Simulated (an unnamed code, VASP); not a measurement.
# InP in VASP and in the unnamed code

```xyz
2
Lattice="-0.0620 2.9508 2.9508 2.9508 -0.0620 2.9508 2.9508 2.9508 -0.0620" Properties=species:S:1:pos:R:3 pbc="T T T"
In   -0.0097   -0.0097   -0.0097
P     1.4696    1.4696    1.4696
```

Change from the starting cell: epitaxial_111 strain +2.0%.

Alike in both runs: task single point; functional PBE; k mesh 8 × 8 × 8; occupations fermi-dirac, width 0.02 eV; no spin polarisation.

```csv
,VASP,unnamed code
version,VASP 6.6.1,unnamed code
potentials or method,"VASP PAW PBE potentials, release 64 (In_d, P)","plane waves, PAW"
plane-wave cutoff (eV),520,420
valence electrons in the cell,18,18
```

The unnamed code gave:

| Quantity | Value |
| --- | --- |
| pressure (GPa) | -0.1 |
| traceless stress, the component that is largest in VASP (GPa) | 0.86 |
| rms of the force components (eV/Å) | 0.006 |

Problem. Estimate VASP's values.

Solution. Pressure (GPa): -0.2; traceless stress, the component that is largest in VASP (GPa): 0.86; rms of the force components (eV/Å): 0.006.

Atom by atom the forces differ by 0.001 eV/Å (rms over components). The functional is the same, so the differences come from potentials, cutoffs and numerics.

Time and hardware:

|  | VASP | unnamed code |
| --- | --- | --- |
| wall time | not given | 1.9 s |
| run on | 1 core | 2 threads |
| processor | Intel Xeon 8259CL | AMD EPYC 7R13 (Zen 3) |
| launch command | `mpirun -np 1 vasp_std > vasp.out` | `dft run input.yaml --threads 2 --pin off --max-ram 29491MiB --backend cpu --events-out ev --progress --plain --runs-dir out` |

Each run was timed once on a host shared with other jobs, which can slow it. A run may also have computed things that aren't shown. The unnamed code was a development build.
